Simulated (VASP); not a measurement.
Sb3P2, 5 atoms in the cell. Symmetry: R-3m, No. 166, trigonal system. The conventional cell has a = 3.907 Å, b = 3.907 Å, c = 27.169 Å, α = 90.00°, β = 90.00°, γ = 120.00°. Sb (site symmetry -3m) has 6 P at 2.89 Å and 12 Sb at 3.91 to 4.05 Å within 4.1 Å. Within 3.6 Å of Sb (site symmetry 3m) lie 3 P at 2.74 Å and 3 Sb at 3.24 Å. Within 3.6 Å of P (site symmetry 3m) lie 6 Sb at 2.74 to 2.89 Å. 

| Item | Value |
| --- | --- |
| Program | VASP 6.6.1 |
| Task | relaxation of cell and atoms |
| Functional | PBE |
| Potentials or basis | VASP PAW PBE potentials, release 64 (Sb, P) |
| Cutoff | 600 eV |
| k mesh | 6 × 6 × 6 |
| Occupations | gaussian, width 0.1 eV |
| Spin | no spin polarisation |
| Dipole correction | no |
| Further INCAR settings | ALGO = Normal; EDIFF = 1e-06; IBRION = 2; EDIFFG = -0.04; NSW = 90; ISIF = 3 |

Potentials or basis: VASP PAW PBE potentials, release 64 (Sb, P).

Run with:

```bash
$ cat potpaw_PBE.64/Sb/POTCAR potpaw_PBE.64/P/POTCAR > POTCAR
$ mpirun -np 1 vasp_std > vasp.out
```

Hardware: 1 thread of Intel(R) Xeon(R) Platinum 8559C (Emerald Rapids), with other jobs on the host.

**Question.** Estimate the wall time of this run.

**Answer.** Run time: 45 min on 1 thread of Intel(R) Xeon(R) Platinum 8559C (Emerald Rapids), with other jobs on the host, peak memory 1.1 GiB. Counts: scf iterations 106, k points 32, ion steps 15.
